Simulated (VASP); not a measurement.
Wanted: the native input for a VASP 6.6.1 run.

- Task: single point
- Functional: PBE
- Potentials or basis: VASP PAW PBE potentials, release 64 (Al, N)
- Cutoff: 520 eV
- k mesh: 1 × 1 × 1
- Occupations: fermi-dirac, width 0.01 eV
- Spin: collinear spin
- Fixed moment: 1 μB
- Dipole correction: no
- Further INCAR settings: LREAL = Auto; ALGO = Normal; EDIFF = 1e-06; NBANDS = 92

The structure of Al17N16 (a cell with a defect) lies in POSCAR:

```
Al17N16
1.0
    6.2595139100      0.0000000600      0.0000000000
   -3.1297570100      5.4208980300      0.0000000000
    0.0000000000      0.0000000000     10.0348065900
Al N
17 16
Direct
    0.3426024098      0.1718368385      0.2297991475
    0.1693293576      0.3395904110      0.4936497735
    0.3373581472      0.1735157117      0.7525415594
    0.1662814295      0.3335076550      0.9975893317
    0.3364720252      0.6738658354      0.2374592852
    0.2132263299      0.8417420807      0.5306132163
    0.3258655514      0.6526800469      0.7579588039
    0.1826559324      0.8410353716      0.9815402929
    0.8282937313      0.1718466101      0.2297874881
    0.6588246904      0.3186210017      0.5041420534
    0.8352085990      0.1735153373      0.7525471400
    0.6670403391      0.3350324891      0.9913980813
    0.8441070948      0.6891238184      0.1736981161
    0.6275583311      0.8417490861      0.5306256730
    0.8346875688      0.6703234279      0.7203387465
    0.6574407185      0.8410305701      0.9815362072
   -0.0460762540     -0.0911751143      0.3779375283
    0.3071659238      0.1461667379      0.4298742543
    0.1666101375      0.3341612368      0.1877522983
    0.3383482041      0.1793807916      0.9382446902
    0.1642311270      0.3294166354      0.6826211286
    0.3288147675      0.6585615447      0.4359266879
    0.1980626825      0.8499196928      0.1683492337
    0.3251811661      0.6513029688      0.9385184374
    0.1783533357      0.8367624634      0.7196866163
    0.8380651439      0.1461645184      0.4298674779
    0.6717464668      0.3444469808      0.1845942902
    0.8400831247      0.1793813394      0.9382506694
    0.6634387019      0.3278253807      0.6966209998
    0.8453628024      0.6916997753      0.5243376594
    0.6509403116      0.8499145225      0.1683519244
    0.8377317761      0.6763971448      0.9705751588
    0.6574621327      0.8367641183      0.7196986743
```

These files were run (other wordings do the same):

INCAR

```
SYSTEM = Al17N16
PREC = Accurate
ENCUT = 520
EDIFF = 1E-6
ISMEAR = -1
SIGMA = 0.01
LREAL = Auto
LASPH = .TRUE.
NELM = 200
ALGO = Normal
ISIF = 2
LWAVE = .FALSE.
LCHARG = .FALSE.
ISPIN = 2
MAGMOM = 0.02 0 0 0 0 0 0 0 0 0.01 0 0 0 0 0 0 0.08 0.09 0.05 0 0 0 0.06 0.01 0 0.01 0 0 0.02 0.03 0 0.01 0
LORBIT = 11
NUPDOWN = 1.0
GGA = PE
NBANDS = 92
GGA_COMPAT = .FALSE.
```

KPOINTS

```
regular mesh
0
G
  1 1 1
  0 0 0
```

Potentials or basis: VASP PAW PBE potentials, release 64 (Al, N).

Launch:

```bash
$ cat potpaw_PBE.64/Al/POTCAR potpaw_PBE.64/N/POTCAR > POTCAR
$ mpirun -np 1 vasp_gam > vasp.out
```

It gave:

* Pressure: 12.9 GPa
* Largest force: 0.020 eV/Å
* Net moment: 1.00 μB per cell
* Site moments: Al +0.00, +0.02, -0.00, +0.01, +0.04, +0.03 (each value once); N +0.02, +0.00, -0.00, +0.04, +0.01, +0.03 (each value once) μB
* Valence electrons inside the program's atomic spheres: Al 0.79, 0.82, 0.81, 0.78, 0.80, 0.85, 0.68, 0.91 (each value once); N 3.83, 3.88, 3.92, 3.87, 3.86, 3.91, 3.96, 3.90 (each value once)

Caveat: the k points lie up to 1.16 Å⁻¹ apart, too coarse for converged energies, forces and pressures; the total moment is fixed, so each spin has its own Fermi level and the state may be an excited one.

Run time: 4.6 min on 1 thread of Intel(R) Xeon(R) Processor (Emerald Rapids) (shared host), peak memory 0.55 GiB.
